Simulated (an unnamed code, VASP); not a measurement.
# Two plane-wave programs on Be

File INCAR:

```
SYSTEM = Be
  PREC = Accurate
  ENCUT = 600
  EDIFF = 1E-6
  ISMEAR = 0
  SIGMA = 0.1
  LREAL = .False.
  LASPH = .True.
  NELM = 60
  ALGO = Normal
  ISIF = 3
  LWAVE = .False.
  LCHARG = .False.
  GGA = PE
  IBRION = 2
  NSW = 90
  EDIFFG = -0.04
```

KPOINTS

```
Automatic mesh
0
Gamma
  9 9 4
  0 0 0
```

POSCAR

```
Be
1.0
    2.5146225399      0.0000000000      0.0000000000
   -1.2573112699      2.1777270004      0.0000000000
    0.0000000000      0.0000000000      6.4559336822
Be
4
Direct
    0.3333333333      0.6666666667      0.1610000000
    0.6666666667      0.3333333333      0.6610000000
    0.3333333333      0.6666666667      0.3390000000
    0.6666666667      0.3333333333      0.8390000000
```

Input for the unnamed code:

```yaml
crystal:
  lattice:
    - [2.5146225399, 0.0, 0.0]
    - [-1.2573112699, 2.1777270004, 0.0]
    - [0.0, 0.0, 6.4559336822]
  atoms:
    - { symbol: Be, position: [0.3333333333, 0.6666666667, 0.161] }
    - { symbol: Be, position: [0.6666666667, 0.3333333333, 0.661] }
    - { symbol: Be, position: [0.3333333333, 0.6666666667, 0.339] }
    - { symbol: Be, position: [0.6666666667, 0.3333333333, 0.839] }
basis:
  ecutwfc: 420
kpoints:
  mp_grid: { grid: [9, 9, 4] }
hamiltonian:
  xc: pbe
scf:
  occupations: { method: gaussian, width: 0.1 }
  lower_state_search: "off"
output:
  forces: true
  stress: true
  eigenvalues: true
relax:
  adjacent_minimum: "off"
  f_tol: 0.04
  max_steps: 70
  cell: { stress_tol: 0.4 }
```

Alike in both runs: task relaxation of cell and atoms; functional PBE; k mesh 9 × 9 × 4; occupations gaussian, width 0.1 eV; no spin polarisation.

|  | VASP | unnamed code |
| --- | --- | --- |
| version | VASP 6.6.1 | unnamed code |
| potentials or method | VASP PAW PBE potentials, release 64 (Be) | scalar-relativistic, plane waves, PAW |
| plane-wave cutoff (eV) | 600 | 420 |
| valence electrons in the cell | 8 | 8 |

|  | VASP | unnamed code | unnamed code less VASP |
| --- | --- | --- | --- |
| gap on the k mesh at the Fermi level, each at its own relaxed structure (eV) | none | none | - |
| relaxed volume (Å³/atom) | 8.87 | 8.77 | -0.103 |
| relaxed length of the cell vector where the two differ most in proportion (Å) | 8.583 | 8.408 | -0.1754 |

A gap of «none» marks a metal or a gap that the smearing closes.
